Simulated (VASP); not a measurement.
# BeTe (F-43m) in VASP: notebook

The runs below take BeTe through single point, relaxation of cell and atoms, with PBEsol.

All numbers are computed with VASP 6.6.1; they aren't measurements. Logs are shortened: lines on timing, memory, paths and dates and some standing lists are left out, and cuts for length are marked.

## 1. The cell of the first run

Symmetry: F-43m, No. 216, cubic system. Conventional cell: a = 5.605 Å, b = 5.605 Å, c = 5.605 Å, α = 90.00°, β = 90.00°, γ = 90.00°. Within 3.2 Å of Be (site symmetry -43m) lie 4 Te at 2.43 Å. Te (site symmetry -43m) has 4 Be at 2.43 Å within 3.2 Å.

## 2. Single point, PBEsol

The input, INCAR:

```
  PREC = Accurate
  ENCUT = 600
  EDIFF = 1E-6
  ISMEAR = 0
  SIGMA = 0.01
  LREAL = False
  LASPH = True
  NELM = 120
  ALGO = Normal
  ISIF = 2
  LWAVE = False
  LCHARG = False
  GGA = PS
  NBANDS = 11
  GGA_COMPAT = False
```

The input, KPOINTS:

```
Automatic mesh
0
Gamma
  10 10 10
```

The input, POSCAR:

```
BeTe
1.0
    0.0000000000      2.8024722610      2.8024722610
    2.8024722610      0.0000000000      2.8024722610
    2.8024722610      2.8024722610      0.0000000000
Be Te
1 1
Direct
    0.0000000000      0.0000000000      0.0000000000
    0.2500000000      0.2500000000      0.2500000000
```

Potentials or basis: VASP PAW PBE potentials, release 64 (Be, Te).

Started as:

```sh
> cat potpaw_PBE.64/Be/POTCAR potpaw_PBE.64/Te/POTCAR > POTCAR
> mpirun -np 1 vasp_std > vasp.out
```

OUTCAR:

```text
PREC = Accurate
   ENCUT = 600
   EDIFF = 1E-6
   ISMEAR = 0
   LREAL = False
   LASPH = True
   NELM = 120
   ISIF = 2
   GGA = PS

 ion  position               nearest neighbor table
   1  0.000  0.000  0.000-   2 2.43   2 2.43   2 2.43   2 2.43
   2  0.250  0.250  0.250-   1 2.43   1 2.43   1 2.43   1 2.43

  LATTYP: Found a face centered cubic cell.
 ALAT       =     5.6049445220

  Lattice vectors:

 A1 = (   0.0000000000,   2.8024722610,   2.8024722610)
 A2 = (   2.8024722610,   0.0000000000,   2.8024722610)
 A3 = (   2.8024722610,   2.8024722610,   0.0000000000)

Analysis of symmetry for initial positions (statically):
=====================================================================
 Subroutine PRICEL returns:
 Original cell was already a primitive cell.

 Routine SETGRP: Setting up the symmetry group for a
 face centered cubic supercell.

 Subroutine GETGRP returns: Found 24 space group operations
 (whereof 24 operations were pure point group operations)
 out of a pool of 48 trial point group operations.

The static configuration has the point symmetry T_d .

Analysis of symmetry for dynamics (positions and initial velocities):
=====================================================================
 Subroutine PRICEL returns:
 Original cell was already a primitive cell.

 Routine SETGRP: Setting up the symmetry group for a
 face centered cubic supercell.

 Subroutine GETGRP returns: Found 24 space group operations
 (whereof 24 operations were pure point group operations)
 out of a pool of 48 trial point group operations.

The dynamic configuration has the point symmetry T_d .

 Subroutine INISYM returns: Found 24 space group operations
 (whereof 24 operations are pure point group operations),
 and found     1 'primitive' translations

----------------------------------------------------------------------------------------

                                     Primitive cell

  volume of cell :      44.0204

  direct lattice vectors                    reciprocal lattice vectors
     0.000000000  2.802472261  2.802472261    -0.178413898  0.178413898  0.178413898
     2.802472261  0.000000000  2.802472261     0.178413898 -0.178413898  0.178413898
     2.802472261  2.802472261  0.000000000     0.178413898  0.178413898 -0.178413898

  length of vectors
     3.963294280  3.963294280  3.963294280     0.309021936  0.309021936  0.309021936

  position of ions in fractional coordinates (direct lattice)
     0.000000000  0.000000000  0.000000000
     0.250000000  0.250000000  0.250000000

  ion indices of the primitive-cell ions
   primitive index   ion index
                 1           1
                 2           2

----------------------------------------------------------------------------------------

 KPOINTS: Automatic mesh

Automatic generation of k-mesh.
 Grid dimensions read from file:
 generate k-points for:   10   10   10

 Generating k-lattice:

  Cartesian coordinates                     Fractional coordinates (reciprocal lattice)
    -0.017841390  0.017841390  0.017841390     0.100000000  0.000000000  0.000000000
     0.017841390 -0.017841390  0.017841390     0.000000000  0.100000000  0.000000000
     0.017841390  0.017841390 -0.017841390     0.000000000  0.000000000  0.100000000

  Length of vectors
     0.030902194  0.030902194  0.030902194

  Shift w.r.t. Gamma in fractional coordinates (k-lattice)
     0.000000000  0.000000000  0.000000000

 Subroutine IBZKPT returns following result:
 ===========================================

 Found     47 irreducible k-points:

 Following reciprocal coordinates:
            Coordinates               Weight
  0.000000  0.000000  0.000000      1.000000
  0.100000  0.000000  0.000000      8.000000
  0.200000  0.000000  0.000000      8.000000
  0.300000  0.000000  0.000000      8.000000
  0.400000  0.000000  0.000000      8.000000
  0.500000  0.000000  0.000000      4.000000
[... 16 lines left out ...]
  0.300000  0.300000  0.000000      6.000000
  0.400000  0.300000  0.000000     24.000000
 [... further k-points ...]
   k-points           NKPTS =     47   k-points in BZ     NKDIM =     47   number of bands    NBANDS=     11
   number of dos      NEDOS =    301   number of ions     NIONS =      2
   total plane-waves  NPLWV =  32768
   dimension x,y,z NGX =    32 NGY =   32 NGZ =   32
   dimension x,y,z NGXF=    64 NGYF=   64 NGZF=   64
   ions per type =               1   1
   NGX,Y,Z   is equivalent  to a cutoff of  13.42, 13.42, 13.42 a.u.
   NGXF,Y,Z  is equivalent  to a cutoff of  26.85, 26.85, 26.85 a.u.
 SYSTEM =  unknown system
   PREC   = accura    normal or accurate (medium, high low for compatibility)
   ISTART =      0    job   : 0-new  1-cont  2-samecut
   ICHARG =      2    charge: 1-file 2-atom 10-const
   ISPIN  =      1    spin polarized calculation?
   LNONCOLLINEAR =      F non collinear calculations
   LSORBIT =      F    spin-orbit coupling
   LASPH  =      T    aspherical Exc in radial PAW
   ENCUT  =  600.0 eV  44.10 Ry    6.64 a.u.   7.92  7.92  7.92*2*pi/ulx,y,z
   NELM   =    120;   NELMIN=  2; NELMDL= -5     # of ELM steps
   EDIFF  = 0.1E-05   stopping-criterion for ELM
   LREAL  =      F    real-space projection
   EDIFFG = 0.1E-04   stopping-criterion for IOM
   NSW    =      0    number of steps for IOM
   IBRION =     -1    ionic relax: 0-MD 1-quasi-New 2-CG
   NFREE  =      0    steps in history (QN), initial steepest desc. (CG)
   ISIF   =      2    stress and relaxation
   ISYM   =      2    0-nonsym 1-usesym 2-fastsym
   POTIM  = 0.5000    time-step for ionic-motion
   TEBEG  =    0.0;   TEEND  =   0.0 temperature during run
   PSTRESS=    0.0 pullay stress
   NELECT =       8.0000    total number of electrons
   NUPDOWN=      -1.0000    fix difference up-down
   EMIN   =  10.00;   EMAX   =-10.00  energy-range for DOS
   EFERMI =   0.00;   METHOD = LEGACY
   ISMEAR =     0;   SIGMA  =   0.01  broadening in eV -4-tet -1-fermi 0-gaus
   EFERMI_NEDOS =   21; number of points for ismear=-14 and -15
   IALGO  =     38    algorithm
   IMIX   =      4    mixing-type and parameters
     AMIX     =   0.40;   BMIX     =  1.00
     AMIX_MAG =   1.60;   BMIX_MAG =  1.00
  volume/ion in A,a.u.               =      22.01       148.53
  Fermi-wavevector in a.u.,A,eV,Ry     =   0.927300  1.752343 11.699445  0.859885
  Thomas-Fermi vector in A             =   2.053355
   LORBIT       =      0    0 simple, 1 ext, 2 COOP (PROOUT), +10 PAW based schemes
   GGA     = PS    functional components
   LHFCALC =     F    Hartree Fock is set to
   AEXX    =    0.0000 exact exchange contribution
   IVDW    =     0    specifies the selected vdW correction
   LEPSILON=     F    determine dielectric tensor
   LRPA    =     F    only Hartree local field effects (RPA)
 non-spin polarized calculation
 Gauss-broadening in eV      SIGMA  =   0.01
  energy-cutoff  :      600.00
  volume of cell :       44.02
 maximum number of plane-waves:      1479
   NGX = 15   NGY = 15   NGZ = 15

 number of electron       8.0000000 magnetization

 Free energy of the ion-electron system (eV)
  ---------------------------------------------------
  ext. energy  EPLUGINS =         0.00000000
  ---------------------------------------------------
  free energy    TOTEN  =        -8.21650172 eV

  energy without entropy =       -8.21650172  energy(sigma->0) =       -8.21650172

 E-fermi :   5.2080     XC(G=0):  -9.2592

 val. band max:        5.1650948749   @ k =   0.0000   0.0000   0.0000
 cond. band min:       6.9830404539   @ k =   0.5000   0.5000   0.0000
 fundamental gap:      1.8179455790
 Fermi energy:         5.2080264642

 k-point     1 :       0.0000    0.0000    0.0000
  band No.  band energies     occupation
      1      -7.2637      2.00000
      2       5.1651      2.00000
      3       5.1651      2.00000
      4       5.1651      2.00000
      5       8.7525      0.00000
      6       8.7525      0.00000
      7       8.7525      0.00000
      8       9.0014      0.00000
      9      13.3776      0.00000
     10      15.4376      0.00000
     11      15.4376      0.00000

 k-point     2 :       0.1000    0.0000    0.0000
  band No.  band energies     occupation
      1      -7.1663      2.00000
      2       4.2146      2.00000
      3       5.0017      2.00000
      4       5.0017      2.00000
      5       8.7228      0.00000
      6       8.9906      0.00000
      7       8.9906      0.00000
      8       9.9146      0.00000
      9      13.6664      0.00000
     10      14.6384      0.00000
     11      14.6384      0.00000

 k-point     3 :       0.2000    0.0000    0.0000
  band No.  band energies     occupation
      1      -6.8878      2.00000
      2       2.5695      2.00000
      3       4.6524      2.00000
      4       4.6524      2.00000
      5       8.5570      0.00000
      6       9.4579      0.00000
      7       9.4579      0.00000
      8      11.5121      0.00000
      9      14.0680      0.00000
     10      14.1149      0.00000
     11      14.1149      0.00000

 k-point     4 :       0.3000    0.0000    0.0000
  band No.  band energies     occupation
      1      -6.4795      2.00000
      2       1.0418      2.00000
      3       4.3139      2.00000
      4       4.3139      2.00000
      5       8.3892      0.00000
      6       9.7318      0.00000
      7       9.7318      0.00000
      8      12.7027      0.00000
      9      14.2285      0.00000
     10      14.4433      0.00000
     11      14.4433      0.00000

 k-point     5 :       0.4000    0.0000    0.0000
  band No.  band energies     occupation
      1      -6.0668      2.00000
      2      -0.0752      2.00000
      3       4.0860      2.00000
      4       4.0860      2.00000
      5       8.2766      0.00000
      6       9.7446      0.00000
      7       9.7446      0.00000
      8      12.8803      0.00000
      9      15.2193      0.00000
     10      15.5706      0.00000
     11      15.5706      0.00000
[... 211 lines left out ...]
 k-point    21 :      -0.3000    0.2000    0.0000
  band No.  band energies     occupation
      1      -5.9481      2.00000
      2       0.4951      2.00000
      3       2.1998      2.00000
      4       3.9356      2.00000
      5       8.8771      0.00000
      6      10.5597      0.00000
      7      10.7487      0.00000
      8      12.3756      0.00000
      9      13.7627      0.00000
     10      14.9491      0.00000
     11      17.2713      0.00000

 k-point    22 :      -0.2000    0.2000    0.0000
  band No.  band energies     occupation
      1      -6.3397      2.00000
      2       1.3528      2.00000
      3       2.6385      2.00000
      4       4.3777      2.00000
      5       9.1825      0.00000
      6       9.9744      0.00000
      7      10.5361      0.00000
      8      11.4476      0.00000
      9      13.1905      0.00000
     10      15.4082      0.00000
     11      16.4179      0.00000

 k-point    23 :       0.3000    0.3000    0.0000
  band No.  band energies     occupation
      1      -6.2093      2.00000
      2       1.5325      2.00000
      3       3.0931      2.00000
      4       3.0931      2.00000
      5       7.4580      0.00000
      6       8.9030      0.00000
      7      12.4663      0.00000
      8      12.4663      0.00000
      9      14.7059      0.00000
     10      16.6288      0.00000
     11      16.8501      0.00000

 k-point    24 :       0.4000    0.3000    0.0000
  band No.  band energies     occupation
      1      -5.8797      2.00000
      2       0.8325      2.00000
      3       2.5993      2.00000
      4       2.8793      2.00000
      5       7.5557      0.00000
      6       8.7676      0.00000
      7      12.7572      0.00000
      8      12.9473      0.00000
      9      15.9310      0.00000
     10      17.0311      0.00000
     11      17.4543      0.00000

 [... further k-points ...]

------------------------ aborting loop because EDIFF is reached ----------------------------------------

  FORCE on cell =-STRESS in cart. coord.  units (eV):
  Direction    XX          YY          ZZ          XY          YZ          ZX
  --------------------------------------------------------------------------------------
  -------------------------------------------------------------------------------------
  Total        0.0681533      0.0681533      0.0681533      0.0000000      0.0000000      0.0000000
  in kB        2.4805234      2.4805234      2.4805234      0.0000000      0.0000000      0.0000000
  external PRESSURE =       2.4805234 kB  Pullay stress =       0.0000000 kB

 VOLUME and BASIS-vectors are now :
 -----------------------------------------------------------------------------
  energy-cutoff  :      600.00
  volume of cell :       44.02
      direct lattice vectors                 reciprocal lattice vectors
     0.000000000  2.802472261  2.802472261    -0.178413898  0.178413898  0.178413898
     2.802472261  0.000000000  2.802472261     0.178413898 -0.178413898  0.178413898
     2.802472261  2.802472261  0.000000000     0.178413898  0.178413898 -0.178413898

 POSITION                                       TOTAL-FORCE (eV/Angst)
 -----------------------------------------------------------------------------------
      0.00000      0.00000      0.00000         0.000000      0.000000      0.000000
      1.40124      1.40124      1.40124        -0.000000     -0.000000     -0.000000
 -----------------------------------------------------------------------------------
    total drift:                                0.000000      0.000000      0.000000

  FREE ENERGIE OF THE ION-ELECTRON SYSTEM (eV)
  ---------------------------------------------------
  free  energy   TOTEN  =        -8.2165017238 eV

  energy  without entropy=       -8.2165017238  energy(sigma->0) =       -8.21650172
```

Run time: 14 s. Hardware: 1 thread of Intel Xeon Platinum 8259CL at 2.50GHz (Skylake/Cascade Lake), shared host; peak memory 0.19 GiB.

Results:

| Quantity | Value |
| --- | --- |
| Free energy | -8.2165 eV |
| Pressure | 0.2 GPa |
| Band gap on the k mesh | 1.82 eV (least direct gap 3.59 eV) |

Caveat: the PAW data sets were made with another functional, which shifts forces and pressure a little; spin-orbit coupling is left out, which moves the levels of the heavy elements.

## 3. Single point, PBEsol

The input, INCAR:

```
SYSTEM = BeTe
ALGO = Normal
EDIFF = 1E-6
ENCUT = 600
GGA = PS
GGA_COMPAT = .FALSE.
ISIF = 2
ISMEAR = 0
LASPH = .TRUE.
LCHARG = .FALSE.
LREAL = .FALSE.
LWAVE = .FALSE.
NBANDS = 11
NELM = 120
PREC = Accurate
SIGMA = 0.01
```

The input, KPOINTS:

```
k-points
0
G
  10 10 10
  0 0 0
```

POSCAR is that of step 2.

Potentials or basis: VASP PAW PBE potentials, release 64 (Be, Te).

Started as:

```sh
> cat potpaw_PBE.64/Be/POTCAR potpaw_PBE.64/Te/POTCAR > POTCAR
> mpirun -np 1 vasp_std > vasp.out
```

Wall time 13 s (1 thread of Intel Xeon Platinum 8259CL at 2.50GHz (Skylake/Cascade Lake), shared host); peak memory 0.19 GiB.

It converged, with:

```yaml
Free_energy: -8.2165 eV
Pressure: 0.2 GPa
Band_gap_on_the_k_mesh: 1.82 eV (least direct gap 3.59 eV)
```

Levels at points of the mesh, in eV from the valence-band top:
```
           k point  band 2  band 3  band 4  band 5  band 6  band 7
(0.00, 0.00, 0.00)    0.00    0.00    0.00    3.59    3.59    3.59
(0.50, 0.00, 0.00)   -5.67   -1.16   -1.16    3.07    4.55    4.55
(0.50, 0.50, 0.00)   -5.21   -2.71   -2.71    1.82    2.59    9.80
```

Caveat: the PAW data sets were made with another functional, which shifts forces and pressure a little; spin-orbit coupling is left out, which moves the levels of the heavy elements.

(Part 1 of 2 ends here.)
